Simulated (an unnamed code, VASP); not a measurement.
## Two plane-wave programs on SnO2

Contents of POSCAR:

```
SnO2
1.0
    0.0000000000      0.0000000000     -3.2007107590
   -4.7598182097      0.0000000000      0.0000000000
    0.0000000000      9.5201150501     -0.3200710759
Sn O
4 8
Direct
    0.4048500000      0.5000000000      0.9515000000
    0.4548500000      0.5000000000      0.4515000000
    0.9798500000      0.0000000000      0.2015000000
    0.9298500000      0.0000000000      0.7015000000
   -0.0854479109      0.6941376349      0.8544791092
   -0.0354479109      0.6941376349      0.3544791092
    0.4201479109      0.1941376349      0.7985208908
    0.4701479109      0.1941376349      0.2985208908
    0.4895520891      0.8058623651      0.1044791092
    0.4395520891      0.8058623651      0.6044791092
    0.9951479109      0.3058623651      0.0485208908
    0.9451479109      0.3058623651      0.5485208908
```

Contents of INCAR.step1:

```
SYSTEM = SnO2
ALGO = Normal ; EDIFF = 1E-4
ENCUT = 520 ; GGA = PE
ISMEAR = 0 ; KPAR = 4
LASPH = .TRUE. ; LCHARG = .FALSE.
LREAL = .FALSE. ; LWAVE = .TRUE.
NBANDS = 64 ; NELM = 60
PREC = Accurate ; SIGMA = 0.05
```

The input INCAR.step2:

```
SYSTEM = SnO2
ALGO = Normal ; EDIFF = 1E-7
ENCUT = 520 ; ISIF = 2
ISMEAR = 0 ; ISTART = 1
KPAR = 4 ; LASPH = .TRUE.
LCHARG = .FALSE. ; LMIXTAU = .TRUE.
LREAL = .FALSE. ; LWAVE = .FALSE.
METAGGA = R2SCAN ; NBANDS = 64
NELM = 60 ; PREC = Accurate
SIGMA = 0.05
```

File KPOINTS:

```
k-points
0
G
  8 6 3
  0 0 0
```

Input for the unnamed code:

```yaml
crystal:
  lattice:
    - [0.0, 0.0, -3.200710759]
    - [-4.7598182097, 0.0, 0.0]
    - [0.0, 9.5201150501, -0.3200710759]
  atoms:
    - { symbol: Sn, position: [0.40485, 0.5, 0.9515] }
    - { symbol: Sn, position: [0.45485, 0.5, 0.4515] }
    - { symbol: Sn, position: [0.97985, 0.0, 0.2015] }
    - { symbol: Sn, position: [0.92985, 0.0, 0.7015] }
    - { symbol: O, position: [-0.0854479109, 0.6941376349, 0.8544791092] }
    - { symbol: O, position: [-0.0354479109, 0.6941376349, 0.3544791092] }
    - { symbol: O, position: [0.4201479109, 0.1941376349, 0.7985208908] }
    - { symbol: O, position: [0.4701479109, 0.1941376349, 0.2985208908] }
    - { symbol: O, position: [0.4895520891, 0.8058623651, 0.1044791092] }
    - { symbol: O, position: [0.4395520891, 0.8058623651, 0.6044791092] }
    - { symbol: O, position: [0.9951479109, 0.3058623651, 0.0485208908] }
    - { symbol: O, position: [0.9451479109, 0.3058623651, 0.5485208908] }
basis:
  ecutwfc: 500
kpoints:
  mp_grid: { grid: [8, 6, 3] }
hamiltonian:
  xc: r2scan
scf:
  occupations: { method: gaussian, width: 0.05 }
output:
  forces: true
  stress: true
  eigenvalues: true
```

Alike in both runs: task single point; functional r2SCAN; k mesh 8 × 6 × 3; occupations gaussian, width 0.05 eV; no spin polarisation.

|  | VASP | unnamed code |
| --- | --- | --- |
| version | VASP 6.6.1 | unnamed code |
| potentials or method | VASP PAW PBE potentials, release 64 (Sn_d, O) | scalar-relativistic, plane waves, PAW |
| plane-wave cutoff (eV) | 520 | 500 |
| valence electrons in the cell | 104 | 104 |

|  | VASP | unnamed code | unnamed code less VASP |
| --- | --- | --- | --- |
| gap on the k mesh at the Fermi level (eV) | 1.80 | 1.78 | -0.022 |
| least direct gap on the mesh (eV) | 1.80 | 1.78 | -0.022 |
| pressure (GPa) | 3.4 | 2.3 | -1.10 |
| traceless stress, the component that is largest in VASP (GPa) | 5.04 | 4.92 | -0.116 |
| rms of the force components (eV/Å) | 1.110 | 1.088 | -0.0218 |

VASP's potentials were made for PBE, not for r2SCAN. Atom by atom the forces differ by 0.027 eV/Å (rms over components).

Time and hardware:

|  | unnamed code | VASP |
| --- | --- | --- |
| wall time | 34 s | not given |
| run on | 2 threads | 4 cores (one MPI rank each) |
| processor | Intel Xeon 6975P-C (Granite Rapids) | AMD EPYC 9755 |
| launch command | `dft run input.yaml --threads 2 --pin off --max-ram 5120MiB --backend cpu --events-out ev --progress --plain --runs-dir out` | `mpirun -np 4 vasp_std > vasp.out` |

Each run was timed once on a shared host, so it is rough. A run may also have computed things that aren't shown. The unnamed code was a development build.
